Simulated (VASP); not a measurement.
**Si16O (a cell with a defect): single point with PBE**

Si16O (a cell with a defect):

```xyz
17
Lattice="0.0000 5.4300 5.4300 5.4300 0.0000 5.4300 5.4300 5.4300 0.0000" Properties=species:S:1:pos:R:3 pbc="T T T"
Si   -0.4199    0.2162    0.0198
Si    1.2122    1.1353    1.3517
Si    2.6868    2.6125    0.1859
Si    3.9283    4.0849    1.1931
Si    2.5779   -0.0197    2.7906
Si    3.9035    1.7388    3.8145
Si    5.5256    2.9033    2.4865
Si    6.7865    3.9108    4.1592
Si    0.3157    2.6930    3.0038
Si    1.1418    4.5341    4.1386
Si    2.7381    5.5008    2.8375
Si    4.1643    6.8545    4.2708
Si    2.9257    2.5786    5.6779
Si    4.1631    3.8493    7.1623
Si    5.2710    5.1645    5.5213
Si    6.8119    6.5265    6.6583
O     7.3898    9.1517    5.4665
```

```
Program                : VASP 6.6.1
Task                   : single point
Functional             : PBE
Potentials or basis    : VASP PAW PBE potentials, release 64 (Si, O)
Cutoff                 : 520 eV
k mesh                 : 2 × 2 × 2
Occupations            : fermi-dirac, width 0.02 eV
Spin                   : collinear spin, zero start
Starting moments       : [0.0, 0.0, 0.0, 0.0, 0.0, 0.0, 0.0, 0.0, 0.0, 0.0, 0.0, 0.0, 0.0, 0.0, 0.0, 0.0, 0.0] μB
Dipole correction      : no
Further INCAR settings : LREAL = Auto; ALGO = Normal; EDIFF = 1e-07; NBANDS = 53
```

```yaml
Pressure: 4.5 GPa
Largest_force: 7.574 eV/Å
Band_gap_on_the_k_mesh: 0.51 eV
Net_moment: 0.00 μB per cell
Valence_electrons_inside_the_program's_atomic_spheres: Si 1.72, 1.68, 1.73, 1.66, 1.65, 1.69, 1.78 (each value once); O 5.24
```

Forces in eV/Å, atoms in the order of the input:
```
Si   0.055  1.141 -1.851
Si   0.330  1.303  0.766
Si  -1.475 -1.367 -1.391
Si   0.518  0.996  2.920
Si   1.125 -0.629  0.367
Si   0.447 -1.110 -0.209
Si   0.048 -1.562 -0.476
Si  -0.264  0.846  0.010
Si  -0.694 -0.536 -0.425
Si   0.896 -1.558  1.303
Si   0.572  0.200 -0.609
Si   0.088 -0.775 -0.541
Si   2.557 -4.122  1.005
Si   0.040  0.517 -0.003
Si   0.431  0.035  0.067
Si  -0.211  0.770  0.855
O   -4.462  5.853 -1.788
```

Stress tensor (GPa, compression positive):
```
 5.23 -0.69  1.80
-0.69  5.18 -1.19
 1.80 -1.19  3.01
```

Levels at points of the mesh, in eV from the valence-band top:
Spin up:
```tsv
k point	band 31	band 32	band 33	band 34	band 35	band 36	band 37	band 38	band 39	band 40
(0.00, 0.00, 0.00)	-0.94	-0.78	-0.52	-0.36	-0.04	0.51	0.58	0.72	0.78	0.92
(0.50, 0.00, 0.00)	-1.60	-1.07	-0.95	-0.85	-0.63	0.72	1.16	1.39	1.44	1.67
(0.00, 0.50, 0.00)	-1.50	-0.92	-0.68	-0.56	0.00	0.77	1.01	1.29	1.37	1.44
(0.00, 0.00, 0.50)	-1.46	-1.32	-0.86	-0.76	-0.29	0.96	1.00	1.46	1.48	1.63
(0.50, 0.50, 0.50)	-1.36	-1.11	-0.86	-0.63	-0.45	1.20	1.24	1.37	1.54	1.64
(0.50, 0.50, 0.00)	-1.62	-1.36	-1.26	-0.93	-0.09	0.95	1.24	1.92	2.22	2.33
(0.00, 0.50, 0.50)	-1.51	-1.37	-1.26	-1.03	-0.75	1.11	1.23	2.00	2.05	2.30
(0.50, 0.00, 0.50)	-1.60	-1.50	-1.24	-1.14	-0.57	1.01	1.23	2.06	2.13	2.43
```
Spin down:
```tsv
k point	band 33	band 34	band 35	band 36	band 37	band 38
(0.00, 0.00, 0.00)	-0.52	-0.36	-0.04	0.51	0.58	0.72
(0.50, 0.00, 0.00)	-0.95	-0.85	-0.63	0.72	1.16	1.39
(0.00, 0.50, 0.00)	-0.68	-0.56	0.00	0.77	1.01	1.29
(0.00, 0.00, 0.50)	-0.86	-0.76	-0.29	0.96	1.00	1.46
(0.50, 0.50, 0.50)	-0.86	-0.63	-0.45	1.20	1.24	1.37
(0.50, 0.50, 0.00)	-1.26	-0.93	-0.09	0.95	1.24	1.92
(0.00, 0.50, 0.50)	-1.26	-1.03	-0.75	1.11	1.23	2.00
(0.50, 0.00, 0.50)	-1.24	-1.14	-0.57	1.01	1.23	2.06
```

It took 12 min on 1 thread of Oxide Virtual Turin-like Processor (shared host), peak memory 0.68 GiB.

Caveat: the k points lie up to 0.50 Å⁻¹ apart.
